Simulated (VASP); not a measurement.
# Ir (P6/mmm) in VASP: a series of runs

Runs on Ir. Level: PBE. Tasks: single point, relaxation of cell and atoms.

All numbers are computed with VASP 6.6.1; they aren't measurements. Logs are shortened: lines on timing, memory, paths and dates and some standing lists are left out, and cuts for length are marked.

## 1. The cell of the first run

Symmetry: P6/mmm, No. 191, hexagonal system. Conventional cell: a = 4.381 Å, b = 4.381 Å, c = 2.698 Å, α = 90.00°, β = 90.00°, γ = 120.00°. Within 3.6 Å of Ir (site symmetry 6/mmm) lie 14 Ir at 2.70 to 2.87 Å. Within 3.3 Å of Ir (site symmetry -6m2) lie 11 Ir at 2.53 to 2.87 Å.

This isn't the form of Ir at room conditions, which is fcc.

## 2. Single point, PBE

The input, INCAR:

```
ALGO = Fast
EDIFF = 1E-7
ENCUT = 520
GGA = PE
ISIF = 2
ISMEAR = 0
LASPH = True
LCHARG = False
LREAL = False
LWAVE = False
NBANDS = 20
NELM = 100
PREC = Accurate
SIGMA = 0.1
```

The input, KPOINTS:

```
k-points
0
Gamma
  12 12 16
```

The input, POSCAR:

```
Ir
1.0
    4.3813408224      0.0000000000      0.0000000000
   -2.1906704112      3.7943524548      0.0000000000
    0.0000000000      0.0000000000      2.6983095262
Ir
3
Direct
    0.0000000000      0.0000000000      0.0000000000
    0.3333333333      0.6666666667      0.5000000000
    0.6666666667      0.3333333333      0.5000000000
```

Potentials or basis: VASP PAW PBE potentials, release 64 (Ir).

Command:

```
> cat potpaw_PBE.64/Ir/POTCAR > POTCAR
> mpirun -np 1 vasp_std > vasp.out
```

OUTCAR:

```text
EDIFF = 1E-7
   ENCUT = 520
   GGA = PE
   ISIF = 2
   ISMEAR = 0
   LASPH = True
   LREAL = False
   NELM = 100
   PREC = Accurate

 ion  position               nearest neighbor table
   1  0.000  0.000  0.000-   2 2.87   3 2.87   2 2.87   3 2.87   2 2.87   2 2.87   3 2.87   3 2.87
                             3 2.87   3 2.87   2 2.87   2 2.87
   2  0.333  0.667  0.500-   3 2.53   3 2.53   3 2.53   1 2.87   1 2.87   1 2.87   1 2.87   1 2.87
                             1 2.87
   3  0.667  0.333  0.500-   2 2.53   2 2.53   2 2.53   1 2.87   1 2.87   1 2.87   1 2.87   1 2.87
                             1 2.87

  LATTYP: Found a hexagonal cell.
 ALAT       =     4.3813408224
 C/A-ratio  =     0.6158638726

  Lattice vectors:

 A1 = (   4.3813408224,   0.0000000000,   0.0000000000)
 A2 = (  -2.1906704112,   3.7943524548,   0.0000000000)
 A3 = (   0.0000000000,   0.0000000000,   2.6983095262)

Analysis of symmetry for initial positions (statically):
=====================================================================
 Subroutine PRICEL returns:
 Original cell was already a primitive cell.

 Routine SETGRP: Setting up the symmetry group for a
 hexagonal supercell.

 Subroutine GETGRP returns: Found 24 space group operations
 (whereof 24 operations were pure point group operations)
 out of a pool of 24 trial point group operations.

The static configuration has the point symmetry D_6h.

Analysis of symmetry for dynamics (positions and initial velocities):
=====================================================================
 Subroutine PRICEL returns:
 Original cell was already a primitive cell.

 Routine SETGRP: Setting up the symmetry group for a
 hexagonal supercell.

 Subroutine GETGRP returns: Found 24 space group operations
 (whereof 24 operations were pure point group operations)
 out of a pool of 24 trial point group operations.

The dynamic configuration has the point symmetry D_6h.

 Subroutine INISYM returns: Found 24 space group operations
 (whereof 24 operations are pure point group operations),
 and found     1 'primitive' translations

----------------------------------------------------------------------------------------

                                     Primitive cell

  volume of cell :      44.8576

  direct lattice vectors                    reciprocal lattice vectors
     4.381340822  0.000000000  0.000000000     0.228240632  0.131774791  0.000000000
    -2.190670411  3.794352455  0.000000000     0.000000000  0.263549581  0.000000000
     0.000000000  0.000000000  2.698309526     0.000000000  0.000000000  0.370602405

  length of vectors
     4.381340822  4.381340822  2.698309526     0.263549581  0.263549581  0.370602405

  position of ions in fractional coordinates (direct lattice)
     0.000000000  0.000000000  0.000000000
     0.333333333  0.666666667  0.500000000
     0.666666667  0.333333333  0.500000000

  ion indices of the primitive-cell ions
   primitive index   ion index
                 1           1
                 2           2
                 3           3

----------------------------------------------------------------------------------------

 KPOINTS: k-points

Automatic generation of k-mesh.
 Grid dimensions read from file:
 generate k-points for:   12   12   16

 Generating k-lattice:

  Cartesian coordinates                     Fractional coordinates (reciprocal lattice)
     0.019020053  0.010981233  0.000000000     0.083333333  0.000000000  0.000000000
     0.000000000  0.021962465  0.000000000     0.000000000  0.083333333  0.000000000
     0.000000000  0.000000000  0.023162650     0.000000000  0.000000000  0.062500000

  Length of vectors
     0.021962465  0.021962465  0.023162650

  Shift w.r.t. Gamma in fractional coordinates (k-lattice)
     0.000000000  0.000000000  0.000000000

 Subroutine IBZKPT returns following result:
 ===========================================

 Found    171 irreducible k-points:

 Following reciprocal coordinates:
            Coordinates               Weight
  0.000000  0.000000  0.000000      1.000000
  0.083333 -0.000000  0.000000      6.000000
  0.166667  0.000000  0.000000      6.000000
  0.250000  0.000000  0.000000      6.000000
  0.333333  0.000000  0.000000      6.000000
  0.416667 -0.000000  0.000000      6.000000
[... 16 lines left out ...]
  0.250000  0.000000  0.062500     12.000000
  0.333333  0.000000  0.062500     12.000000
 [... further k-points ...]
   k-points           NKPTS =    171   k-points in BZ     NKDIM =    171   number of bands    NBANDS=     20
   number of dos      NEDOS =    301   number of ions     NIONS =      3
   total plane-waves  NPLWV =  25920
   dimension x,y,z NGX =    36 NGY =   36 NGZ =   20
   dimension x,y,z NGXF=    72 NGYF=   72 NGZF=   40
   ions per type =               3
   NGX,Y,Z   is equivalent  to a cutoff of  13.66, 13.66, 12.32 a.u.
   NGXF,Y,Z  is equivalent  to a cutoff of  27.32, 27.32, 24.64 a.u.
 SYSTEM =  unknown system
   PREC   = accura    normal or accurate (medium, high low for compatibility)
   ISTART =      0    job   : 0-new  1-cont  2-samecut
   ICHARG =      2    charge: 1-file 2-atom 10-const
   ISPIN  =      1    spin polarized calculation?
   LNONCOLLINEAR =      F non collinear calculations
   LSORBIT =      F    spin-orbit coupling
   LASPH  =      T    aspherical Exc in radial PAW
   ENCUT  =  520.0 eV  38.22 Ry    6.18 a.u.   8.15  8.15  5.02*2*pi/ulx,y,z
   NELM   =    100;   NELMIN=  2; NELMDL= -5     # of ELM steps
   EDIFF  = 0.1E-06   stopping-criterion for ELM
   LREAL  =      F    real-space projection
   EDIFFG = 0.1E-05   stopping-criterion for IOM
   NSW    =      0    number of steps for IOM
   IBRION =     -1    ionic relax: 0-MD 1-quasi-New 2-CG
   NFREE  =      0    steps in history (QN), initial steepest desc. (CG)
   ISIF   =      2    stress and relaxation
   ISYM   =      2    0-nonsym 1-usesym 2-fastsym
   POTIM  = 0.5000    time-step for ionic-motion
   TEBEG  =    0.0;   TEEND  =   0.0 temperature during run
   PSTRESS=    0.0 pullay stress
   NELECT =      27.0000    total number of electrons
   NUPDOWN=      -1.0000    fix difference up-down
   EMIN   =  10.00;   EMAX   =-10.00  energy-range for DOS
   EFERMI =   0.00;   METHOD = LEGACY
   ISMEAR =     0;   SIGMA  =   0.10  broadening in eV -4-tet -1-fermi 0-gaus
   EFERMI_NEDOS =   21; number of points for ismear=-14 and -15
   IALGO  =     68    algorithm
   IMIX   =      4    mixing-type and parameters
     AMIX     =   0.40;   BMIX     =  1.00
     AMIX_MAG =   1.60;   BMIX_MAG =  1.00
  volume/ion in A,a.u.               =      14.95       100.90
  Fermi-wavevector in a.u.,A,eV,Ry     =   1.382241  2.612058 25.995176  1.910592
  Thomas-Fermi vector in A             =   2.506951
   LORBIT       =      0    0 simple, 1 ext, 2 COOP (PROOUT), +10 PAW based schemes
   GGA     = PE    functional components
   LHFCALC =     F    Hartree Fock is set to
   AEXX    =    0.0000 exact exchange contribution
   IVDW    =     0    specifies the selected vdW correction
   LEPSILON=     F    determine dielectric tensor
   LRPA    =     F    only Hartree local field effects (RPA)
 non-spin polarized calculation
 RMM-DIIS sequential band-by-band and
 Gauss-broadening in eV      SIGMA  =   0.10
  energy-cutoff  :      520.00
  volume of cell :       44.86
 maximum number of plane-waves:      1234
 NGX is ok and might be reduce to    36
   NGX = 17   NGY = 17   NGZ = 11

 number of electron      27.0000001 magnetization

 Free energy of the ion-electron system (eV)
  ---------------------------------------------------
  ext. energy  EPLUGINS =         0.00000000
  ---------------------------------------------------
  free energy    TOTEN  =       -25.56652764 eV

  energy without entropy =      -25.54017061  energy(sigma->0) =      -25.55334912

 E-fermi :   9.4709     XC(G=0): -13.6411

 val. band max:        9.4705485262   @ k =   0.0833  -0.0000   0.4375
 cond. band min:       9.4716485688   @ k =   0.1667   0.0833   0.3750
 fundamental gap:      0.0011000426
 Fermi energy:         9.4708540445

 k-point     1 :       0.0000    0.0000    0.0000
  band No.  band energies     occupation
      1      -1.0568      2.00000
      2       2.6168      2.00000
      3       4.8138      2.00000
      4       5.1008      2.00000
      5       5.1008      2.00000
      6       5.1050      2.00000
[... 12 lines left out ...]
     19      17.7892      0.00000
     20      17.8087      0.00000

 k-point     2 :       0.0833   -0.0000    0.0000
  band No.  band energies     occupation
      1      -0.9515      2.00000
      2       2.6482      2.00000
      3       4.4032      2.00000
      4       4.7182      2.00000
      5       4.7633      2.00000
      6       5.3579      2.00000
[... 12 lines left out ...]
     19      16.3998      0.00000
     20      17.1318      0.00000

 k-point     3 :       0.1667    0.0000    0.0000
  band No.  band energies     occupation
      1      -0.6427      2.00000
      2       2.7145      2.00000
      3       3.7560      2.00000
      4       4.4382      2.00000
      5       4.4563      2.00000
      6       5.3429      2.00000
[... 12 lines left out ...]
     19      16.0764      0.00000
     20      17.6759      0.00000

 k-point     4 :       0.2500    0.0000    0.0000
  band No.  band energies     occupation
      1      -0.1524      2.00000
      2       2.6514      2.00000
      3       3.3325      2.00000
      4       4.0715      2.00000
      5       4.3097      2.00000
      6       5.2043      2.00000
[... 12 lines left out ...]
     19      16.3222      0.00000
     20      18.7630      0.00000

 k-point     5 :       0.3333    0.0000    0.0000
  band No.  band energies     occupation
      1       0.4799      2.00000
      2       2.3261      2.00000
      3       3.1627      2.00000
      4       3.8410      2.00000
      5       4.2605      2.00000
      6       4.9664      2.00000
[... 12 lines left out ...]
     19      16.5600      0.00000
     20      20.2787      0.00000

 k-point     6 :       0.4167   -0.0000    0.0000
  band No.  band energies     occupation
      1       1.1844      2.00000
      2       2.0555      2.00000
      3       2.7078      2.00000
      4       3.9929      2.00000
      5       4.2723      2.00000
      6       4.6556      2.00000
[... 12 lines left out ...]
     19      16.7278      0.00000
     20      22.0591      0.00000

 k-point     7 :       0.5000    0.0000    0.0000
  band No.  band energies     occupation
      1       1.6652      2.00000
      2       2.0832      2.00000
      3       2.1698      2.00000
      4       4.2808      2.00000
      5       4.2881      2.00000
      6       4.3406      2.00000
[... 12 lines left out ...]
     19      16.7886      0.00000
     20      23.3808      0.00000
[... 277 lines left out ...]
 k-point    20 :       0.0000    0.0000    0.0625
  band No.  band energies     occupation
      1      -0.9452      2.00000
      2       2.7411      2.00000
      3       4.9879      2.00000
      4       5.0017      2.00000
      5       5.0017      2.00000
      6       5.0170      2.00000
[... 12 lines left out ...]
     19      17.8841      0.00000
     20      17.8879      0.00000

 k-point    21 :       0.0833   -0.0000    0.0625
  band No.  band energies     occupation
      1      -0.8407      2.00000
      2       2.7742      2.00000
      3       4.3959      2.00000
      4       4.6528      2.00000
      5       4.8388      2.00000
      6       5.3618      2.00000
[... 12 lines left out ...]
     19      16.5166      0.00000
     20      17.2111      0.00000

 k-point    22 :       0.1667    0.0000    0.0625
  band No.  band energies     occupation
      1      -0.5341      2.00000
      2       2.8451      2.00000
      3       3.7651      2.00000
      4       4.4115      2.00000
      5       4.5044      2.00000
      6       5.4100      2.00000
[... 12 lines left out ...]
     19      16.0500      0.00000
     20      17.7422      0.00000

 k-point    23 :       0.2500    0.0000    0.0625
  band No.  band energies     occupation
      1      -0.0468      2.00000
      2       2.7639      2.00000
      3       3.3923      2.00000
      4       4.1203      2.00000
      5       4.2799      2.00000
      6       5.2862      2.00000
[... 12 lines left out ...]
     19      16.2967      0.00000
     20      18.8308      0.00000

 k-point    24 :       0.3333    0.0000    0.0625
  band No.  band energies     occupation
      1       0.5825      2.00000
      2       2.4135      2.00000
      3       3.2784      2.00000
      4       3.8710      2.00000
      5       4.2407      2.00000
      6       5.0463      2.00000
[... 12 lines left out ...]
     19      16.5349      0.00000
     20      20.3541      0.00000

 [... further k-points ...]

------------------------ aborting loop because EDIFF is reached ----------------------------------------

  FORCE on cell =-STRESS in cart. coord.  units (eV):
  Direction    XX          YY          ZZ          XY          YZ          ZX
  --------------------------------------------------------------------------------------
  -------------------------------------------------------------------------------------
  Total        0.1283135      0.1283135      0.0816809      0.0000000     -0.0000000      0.0000000
  in kB        4.5829644      4.5829644      2.9173909      0.0000000     -0.0000000      0.0000000
  external PRESSURE =       4.0277732 kB  Pullay stress =       0.0000000 kB

 VOLUME and BASIS-vectors are now :
 -----------------------------------------------------------------------------
  energy-cutoff  :      520.00
  volume of cell :       44.86
      direct lattice vectors                 reciprocal lattice vectors
     4.381340822  0.000000000  0.000000000     0.228240632  0.131774791  0.000000000
    -2.190670411  3.794352455  0.000000000     0.000000000  0.263549581  0.000000000
     0.000000000  0.000000000  2.698309526     0.000000000  0.000000000  0.370602405

 POSITION                                       TOTAL-FORCE (eV/Angst)
 -----------------------------------------------------------------------------------
      0.00000      0.00000      0.00000        -0.000000      0.000000      0.000000
     -0.00000      2.52957      1.34915         0.000000      0.000000      0.000000
      2.19067      1.26478      1.34915        -0.000000      0.000000      0.000000
 -----------------------------------------------------------------------------------
    total drift:                                0.000000      0.000000     -0.000000

  FREE ENERGIE OF THE ION-ELECTRON SYSTEM (eV)
  ---------------------------------------------------
  free  energy   TOTEN  =       -25.5665276359 eV

  energy  without entropy=      -25.5401706082  energy(sigma->0) =      -25.55334912
```

Wall time 3.4 min (1 thread of Intel Xeon 8259CL, shared host); peak memory 0.26 GiB.

Results:

| Quantity | Value |
| --- | --- |
| Free energy | -25.5665 eV |
| Pressure | 0.4 GPa |
| Band gap on the k mesh | zero (an odd number of electrons rules out a gap without spin polarisation) |

Stress tensor (GPa, compression positive):
```
0.46 0.00 0.00
0.00 0.46 0.00
0.00 0.00 0.29
```

Caveat: spin-orbit coupling is left out, which moves the levels of the heavy elements.

## 3. Relaxation of cell and atoms, PBE

The input, INCAR:

```
SYSTEM = Ir
ALGO = Fast
EDIFF = 1E-6
EDIFFG = -0.01
ENCUT = 600
GGA = PE
IBRION = 2
ISIF = 3
ISMEAR = 0
LASPH = .True.
LCHARG = .False.
LREAL = .False.
LWAVE = .False.
NELM = 60
NSW = 80
PREC = Accurate
SIGMA = 0.1
```

The input, KPOINTS:

```
k-points
0
Gamma
  12 12 16
  0 0 0
```

The input, POSCAR:

```
Ir
1.0
    4.3796845605      0.0000000000      0.0000000000
   -2.1898422803      3.7929180900      0.0000000000
    0.0000000000      0.0000000000      2.6998906720
Ir
3
Direct
    0.0000000000      0.0000000000      0.0000000000
    0.3333333333      0.6666666667      0.5000000000
    0.6666666667      0.3333333333      0.5000000000
```

Potentials or basis: VASP PAW PBE potentials, release 64 (Ir).

Command:

```
> cat potpaw_PBE.64/Ir/POTCAR > POTCAR
> mpirun -np 1 vasp_std > vasp.out
```

It took 11 min on 1 thread of Intel Xeon 8259CL, shared host; peak memory 0.29 GiB.

Results (log left out):

```
Free energy                           : -25.5670 eV
Relaxed volume                        : 14.98 Å³/atom
Relaxed cell                          : a = 4.384 Å, b = 4.384 Å, c = 2.699 Å, α = 90.00°, β = 90.00°, γ = 120.00°
Space group after relaxing (to 0.1 Å) : P6/mmm (No. 191)
Energy gained by relaxing             : 0.1 meV/atom
Ionic steps                           : 7
Pressure after relaxing               : 0.0 GPa
Band gap on the k mesh                : zero (an odd number of electrons rules out a gap without spin polarisation)
```

The path:
| step | energy change (eV) | largest force (eV/Å) | pressure (GPa) | volume (Å³) |
| --- | --- | --- | --- | --- |
| 1 | 0.0000 | 0.0000 | 0.53 | 44.85 |
| 2 | 0.0013 | 0.0000 | -1.78 | 45.17 |
| 3 | -0.0002 | 0.0000 | -0.02 | 44.93 |
| 4 | -0.0002 | 0.0000 | -0.05 | 44.94 |
| 5 | -0.0002 | 0.0000 | -0.07 | 44.94 |
| 6 | -0.0002 | 0.0000 | 0.04 | 44.92 |
| 7 | -0.0002 | 0.0000 | -0.01 | 44.93 |

Final structure:
```
Ir
1.0
     4.38402    0.00000    0.00000
    -2.19201    3.79667    0.00000
     0.00000    0.00000    2.69923
Ir
3
Direct
  0.00000 0.00000 0.00000
  0.33333 0.66667 0.50000
  0.66667 0.33333 0.50000
```

Levels at points of the mesh, in eV from the Fermi level:
| k point | band 10 | band 11 | band 12 | band 13 | band 14 | band 15 | band 16 | band 17 |
| --- | --- | --- | --- | --- | --- | --- | --- | --- |
| (0.00, 0.00, 0.00) | -2.92 | -1.94 | -1.94 | -1.90 | -1.90 | 1.12 | 1.12 | 5.91 |
| (0.50, 0.00, 0.00) | -1.70 | -1.68 | -0.53 | -0.18 | 0.21 | 0.23 | 0.30 | 0.37 |
| (0.00, 0.00, 0.50) | -2.78 | 0.04 | 0.04 | 0.60 | 0.60 | 2.07 | 2.74 | 3.16 |
| (0.50, 0.00, 0.50) | -1.97 | -1.65 | -0.47 | 0.30 | 0.65 | 1.60 | 2.05 | 3.31 |

Caveat: spin-orbit coupling is left out, which moves the levels of the heavy elements.
